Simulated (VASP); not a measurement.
# HoMoN2 (P4/mmm) in VASP: a series of runs, part 2 of 2

VASP 6.6.1. Earlier steps stand in the parts before.

### Step 3. Single point, PBE (11.25 Å³/atom)

The input, INCAR:

```
SYSTEM = HoMoN2
PREC = Accurate
ENCUT = 600
EDIFF = 1E-6
ISMEAR = 0
SIGMA = 0.1
LREAL = .FALSE.
LASPH = .TRUE.
NELM = 200
ALGO = Normal
ISIF = 2
LWAVE = .FALSE.
LCHARG = .FALSE.
GGA = PE
NBANDS = 24
GGA_COMPAT = .FALSE.
LMAXMIX = 6
```

The input, KPOINTS:

```
Automatic mesh
0
G
  10 10 12
  0 0 0
```

The input, POSCAR:

```
HoMoN2
1.0
    3.8948978287      0.0000000000      0.0000000000
    0.0000000000      3.8948978287      0.0000000000
    0.0000000000      0.0000000000      2.9660268234
Ho Mo N
1 1 2
Direct
    0.5000000000      0.5000000000      0.0000000000
    0.0000000000      0.0000000000      0.5000000000
    0.5000000000      0.0000000000      0.5000000000
    0.0000000000      0.5000000000      0.5000000000
```

Potentials or basis: VASP PAW PBE potentials, release 64 (Ho_3, Mo_sv, N), 4f in core.

Command:

```sh
> cat potpaw_PBE.64/Ho_3/POTCAR potpaw_PBE.64/Mo_sv/POTCAR potpaw_PBE.64/N/POTCAR > POTCAR
> mpirun -np 1 vasp_std > vasp.out
```

OUTCAR:

```text
SYSTEM = HoMoN2
   PREC = Accurate
   ENCUT = 600
   EDIFF = 1E-6
   ISMEAR = 0
   LREAL = .FALSE.
   LASPH = .TRUE.
   NELM = 200
   ISIF = 2
   GGA = PE

 ion  position               nearest neighbor table
   1  0.500  0.500  0.000-   3 2.45   4 2.45   3 2.45   4 2.45   3 2.45   3 2.45   4 2.45   4 2.45
                             2 3.13   2 3.13   2 3.13   2 3.13   2 3.13   2 3.13   2 3.13   2 3.13
   2  0.000  0.000  0.500-   3 1.95   4 1.95   4 1.95   3 1.95   1 3.13   1 3.13   1 3.13   1 3.13
                             1 3.13   1 3.13   1 3.13   1 3.13
   3  0.500  0.000  0.500-   2 1.95   2 1.95   1 2.45   1 2.45   1 2.45   1 2.45
   4  0.000  0.500  0.500-   2 1.95   2 1.95   1 2.45   1 2.45   1 2.45   1 2.45

  LATTYP: Found a simple tetragonal cell.
 ALAT       =     3.8948978287
 C/A-ratio  =     0.7615159508

  Lattice vectors:

 A1 = (   3.8948978287,   0.0000000000,   0.0000000000)
 A2 = (   0.0000000000,   3.8948978287,   0.0000000000)
 A3 = (   0.0000000000,   0.0000000000,   2.9660268234)

Analysis of symmetry for initial positions (statically):
=====================================================================
 Subroutine PRICEL returns:
 Original cell was already a primitive cell.

[... 177 lines left out ...]
 cond. band min:       9.2641175106   @ k =   0.0000   0.0000   0.0000
 fundamental gap:      0.0288339197
 Fermi energy:         9.2394495272

 k-point     1 :       0.0000    0.0000    0.0000
  band No.  band energies     occupation
      1     -52.2609      2.00000
      2     -26.6504      2.00000
      3     -26.6504      2.00000
      4     -25.9614      2.00000
      5     -14.4098      2.00000
      6     -14.4098      2.00000
[... 637 lines left out ...]
     23      15.2665      0.00000
     24      15.3308      0.00000

 [... further k-points ...]

------------------------ aborting loop because EDIFF is reached ----------------------------------------

  FORCE on cell =-STRESS in cart. coord.  units (eV):
  Direction    XX          YY          ZZ          XY          YZ          ZX
  --------------------------------------------------------------------------------------
  -------------------------------------------------------------------------------------
  Total        8.6627652      8.6627652      8.6870446      0.0000000      0.0000000     -0.0000000
  in kB      308.4607527    308.4607527    309.3252854      0.0000000      0.0000000     -0.0000000
  external PRESSURE =     308.7489303 kB  Pullay stress =       0.0000000 kB

 VOLUME and BASIS-vectors are now :
 -----------------------------------------------------------------------------
  energy-cutoff  :      600.00
  volume of cell :       45.00
      direct lattice vectors                 reciprocal lattice vectors
     3.894897829  0.000000000  0.000000000     0.256746144  0.000000000  0.000000000
     0.000000000  3.894897829  0.000000000     0.000000000  0.256746144  0.000000000
     0.000000000  0.000000000  2.966026823     0.000000000  0.000000000  0.337151368

 POSITION                                       TOTAL-FORCE (eV/Angst)
 -----------------------------------------------------------------------------------
      1.94745      1.94745      0.00000         0.000000      0.000000      0.000000
      0.00000      0.00000      1.48301         0.000000      0.000000      0.000000
      1.94745      0.00000      1.48301         0.000000      0.000000      0.000000
      0.00000      1.94745      1.48301         0.000000      0.000000      0.000000
 -----------------------------------------------------------------------------------
    total drift:                                0.000000     -0.000000     -0.000000

  FREE ENERGIE OF THE ION-ELECTRON SYSTEM (eV)
  ---------------------------------------------------
  free  energy   TOTEN  =       -35.8094304500 eV

  energy  without entropy=      -35.8023728118  energy(sigma->0) =      -35.80590163
```

OSZICAR:

```text
N       E                     dE             d eps       ncg     rms          rms(c)
DAV:   1     0.312357961882E+03    0.31236E+03   -0.18344E+04  8312   0.159E+03
DAV:   2    -0.232744887783E+02   -0.33563E+03   -0.31644E+03 10568   0.500E+02
DAV:   3    -0.418914275583E+02   -0.18617E+02   -0.18138E+02 11032   0.117E+02
DAV:   4    -0.421966153643E+02   -0.30519E+00   -0.30084E+00  9320   0.117E+01
DAV:   5    -0.422016117985E+02   -0.49964E-02   -0.49792E-02  9736   0.159E+00    0.536E+01
DAV:   6    -0.364321542928E+02    0.57695E+01   -0.32548E+01  9912   0.399E+01    0.218E+01
DAV:   7    -0.359667464857E+02    0.46541E+00   -0.59526E+00  9648   0.202E+01    0.195E+01
DAV:   8    -0.358203615141E+02    0.14638E+00   -0.78323E-01  8952   0.748E+00    0.199E+00
DAV:   9    -0.358098446350E+02    0.10517E-01   -0.41184E-02 10064   0.177E+00    0.972E-01
DAV:  10    -0.358097330924E+02    0.11154E-03   -0.63307E-03  8848   0.657E-01    0.269E-01
DAV:  11    -0.358094282202E+02    0.30487E-03   -0.10655E-03  9408   0.302E-01    0.436E-02
DAV:  12    -0.358094326604E+02   -0.44402E-05   -0.54124E-05  9824   0.567E-02    0.262E-02
DAV:  13    -0.358094304752E+02    0.21851E-05   -0.49044E-06  8736   0.196E-02    0.554E-03
DAV:  14    -0.358094304500E+02    0.25217E-07   -0.26633E-07  5464   0.643E-03
   1 F= -.35809430E+02 E0= -.35805902E+02  d E =-.705764E-02
```

stdout:

```text
POSCAR found type information on POSCAR HoMoN
 POSCAR found :  3 types and       4 ions
 scaLAPACK will be used
 LDA part: xc-table for (Slater+PW92), standard interpolation
 POSCAR, INCAR and KPOINTS ok, starting setup
 FFT: planning ... GRIDC
 FFT: planning ... GRID_SOFT
 FFT: planning ... GRID
 WAVECAR not read
 entering main loop
```

Run time: 2.7 min. Hardware: 1 thread of AMD EPYC 7R13 (Zen 3), shared host; peak memory 0.3 GiB.

Results:

```
Free energy            : -35.8094 eV
Pressure               : 30.9 GPa
Band gap on the k mesh : zero (an odd number of electrons rules out a gap without spin polarisation)
```

Stress tensor (GPa, compression positive):
```
30.85  0.00  0.00
 0.00 30.85  0.00
 0.00  0.00 30.93
```

Caveat: the cell stands under pressure; spin-orbit coupling is left out, which moves the levels of the heavy elements; the 4f electrons are frozen in the core, so they carry no moment and show no levels; an odd number of electrons without spin polarisation forces a metal; a magnetic or distorted state may lie lower; the run has no spin polarisation. With open d or f shells a metallic result of PBE can be an artefact of self-interaction; +U or a hybrid may open a gap.

### Step 4. Single point, PBE (11.63 Å³/atom)

The input, INCAR:

```
SYSTEM = HoMoN2
  ALGO = Normal
  EDIFF = 1E-6
  ENCUT = 600
  GGA = PE
  GGA_COMPAT = .FALSE.
  ISIF = 2
  ISMEAR = 0
  LASPH = .TRUE.
  LCHARG = .FALSE.
  LMAXMIX = 6
  LREAL = .FALSE.
  LWAVE = .FALSE.
  NBANDS = 24
  NELM = 200
  PREC = Accurate
  SIGMA = 0.1
```

The input, KPOINTS:

```
k-points
0
G
  10 10 12
  0 0 0
```

The input, POSCAR:

```
HoMoN2
1.0
    3.9188354786      0.0000000000      0.0000000000
    0.0000000000      3.9188354786      0.0000000000
    0.0000000000      0.0000000000      3.0297854205
Ho Mo N
1 1 2
Direct
    0.5000000000      0.5000000000      0.0000000000
    0.0000000000      0.0000000000      0.5000000000
    0.5000000000      0.0000000000      0.5000000000
    0.0000000000      0.5000000000      0.5000000000
```

Command:

```sh
> cat potpaw_PBE.64/Ho_3/POTCAR potpaw_PBE.64/Mo_sv/POTCAR potpaw_PBE.64/N/POTCAR > POTCAR
> mpirun -np 1 vasp_std > vasp.out
```

Wall time 2.5 min (1 thread of AMD EPYC 7R13 (Zen 3), shared host); peak memory 0.3 GiB.

It converged, with:

| Property | Result |
| --- | --- |
| Free energy | -36.0609 eV |
| Pressure | 21.4 GPa |
| Band gap on the k mesh | zero (an odd number of electrons rules out a gap without spin polarisation) |

Levels at points of the mesh, in eV from the Fermi level:
```
           k point  band 13  band 14  band 15  band 16  band 17  band 18  band 19  band 20
(0.00, 0.00, 0.00)    -2.39    -2.08    -1.59    -1.59    -1.57    -0.07    -0.07     0.01
(0.50, 0.00, 0.00)    -3.49    -3.26    -3.20    -2.86     0.23     0.92     2.33     3.32
(0.50, 0.50, 0.00)    -4.26    -4.26    -3.56    -2.33     0.80     3.14     3.14     4.71
(0.00, 0.00, 0.50)    -5.18    -2.01    -2.01    -1.45    -1.45    -1.24     2.97     3.83
(0.50, 0.00, 0.50)    -4.05    -2.88    -2.86    -2.14     1.44     2.11     2.67     4.30
(0.50, 0.50, 0.50)    -5.68    -5.68    -1.19    -0.30     2.23     2.23     3.68     3.92
```

Caveat: the cell stands under pressure; spin-orbit coupling is left out, which moves the levels of the heavy elements; the 4f electrons are frozen in the core, so they carry no moment and show no levels; an odd number of electrons without spin polarisation forces a metal; a magnetic or distorted state may lie lower; the run has no spin polarisation. With open d or f shells a metallic result of PBE can be an artefact of self-interaction; +U or a hybrid may open a gap.

### Step 5. Single point, PBE (12.02 Å³/atom)

The input, INCAR:

```
PREC = Accurate
ENCUT = 600
EDIFF = 1E-6
ISMEAR = 0
SIGMA = 0.1
LREAL = False
LASPH = True
NELM = 200
ALGO = Normal
ISIF = 2
LWAVE = False
LCHARG = False
GGA = PE
NBANDS = 24
GGA_COMPAT = False
LMAXMIX = 6
```

The input, KPOINTS:

```
regular mesh
0
Gamma
  10 10 12
```

The input, POSCAR:

```
HoMoN2
1.0
    3.9431284472      0.0000000000      0.0000000000
    0.0000000000      3.9431284472      0.0000000000
    0.0000000000      0.0000000000      3.0912244962
Ho Mo N
1 1 2
Direct
    0.5000000000      0.5000000000      0.0000000000
    0.0000000000      0.0000000000      0.5000000000
    0.5000000000      0.0000000000      0.5000000000
    0.0000000000      0.5000000000      0.5000000000
```

Command:

```sh
> cat potpaw_PBE.64/Ho_3/POTCAR potpaw_PBE.64/Mo_sv/POTCAR potpaw_PBE.64/N/POTCAR > POTCAR
> mpirun -np 1 vasp_std > vasp.out
```

Wall time 2.9 min (1 thread of AMD EPYC 7R13 (Zen 3), shared host); peak memory 0.32 GiB.

The run converged. Its results:

```yaml
Free_energy: -36.2274 eV
Pressure: 13.2 GPa
Band_gap_on_the_k_mesh: zero (an odd number of electrons rules out a gap without spin polarisation)
```

Stress tensor (GPa, compression positive):
```
13.23  0.00  0.00
 0.00 13.23  0.00
 0.00  0.00 13.10
```

Levels at points of the mesh, in eV from the Fermi level:
| k point | band 13 | band 14 | band 15 | band 16 | band 17 | band 18 | band 19 | band 20 |
| --- | --- | --- | --- | --- | --- | --- | --- | --- |
| (0.00, 0.00, 0.00) | -2.25 | -2.14 | -1.59 | -1.55 | -1.55 | -0.14 | -0.14 | 0.13 |
| (0.50, 0.00, 0.00) | -3.51 | -3.12 | -3.11 | -2.88 | 0.15 | 1.03 | 2.30 | 3.19 |
| (0.50, 0.50, 0.00) | -4.25 | -4.25 | -3.41 | -2.17 | 0.91 | 3.02 | 3.02 | 4.65 |
| (0.00, 0.00, 0.50) | -4.98 | -1.88 | -1.88 | -1.44 | -1.44 | -1.20 | 2.73 | 3.78 |
| (0.50, 0.00, 0.50) | -3.98 | -2.85 | -2.72 | -2.14 | 1.49 | 2.08 | 2.48 | 4.15 |
| (0.50, 0.50, 0.50) | -5.53 | -5.53 | -1.11 | -0.33 | 2.24 | 2.24 | 3.56 | 3.89 |

Caveat: the cell stands under pressure; spin-orbit coupling is left out, which moves the levels of the heavy elements; the 4f electrons are frozen in the core, so they carry no moment and show no levels; an odd number of electrons without spin polarisation forces a metal; a magnetic or distorted state may lie lower; the run has no spin polarisation. With open d or f shells a metallic result of PBE can be an artefact of self-interaction; +U or a hybrid may open a gap.

### Step 6. Summary

| cell | k mesh | smearing | gap on the mesh (eV) | pressure (GPa) |
| --- | --- | --- | --- | --- |
| a = 3.989, b = 3.989, c = 6.426 Å, 8 atoms, atomic positions A | 6 × 6 × 4 | gaussian 0.2 eV | none | 0.3 |
| a = 3.895, b = 3.895, c = 2.966 Å, 4 atoms, atomic positions B | 10 × 10 × 12 | gaussian 0.1 eV | none | 30.9 |
| a = 3.919, b = 3.919, c = 3.030 Å, 4 atoms, atomic positions B | 10 × 10 × 12 | gaussian 0.1 eV | none | 21.4 |
| a = 3.943, b = 3.943, c = 3.091 Å, 4 atoms, atomic positions B | 10 × 10 × 12 | gaussian 0.1 eV | none | 13.2 |

Alike in all rows: task single point; level PBE; potentials or basis VASP PAW PBE potentials, release 64 (Ho_3, Mo_sv, N), 4f in core; no spin polarisation; cutoff (eV) 600.

Caveats: spin-orbit coupling is left out, which moves the levels of the heavy elements; the 4f electrons are frozen in the core, so they carry no moment and show no levels; the run has no spin polarisation; the cell stands under pressure (at least some runs); an odd number of electrons without spin polarisation forces a metal (at least some runs); a magnetic or distorted state may lie lower (at least some runs).

Total energies depend on the potentials used, so only differences within one code and one set of settings carry meaning.

The gap in the log of VASP goes by the Fermi energy; the results here count the filled bands.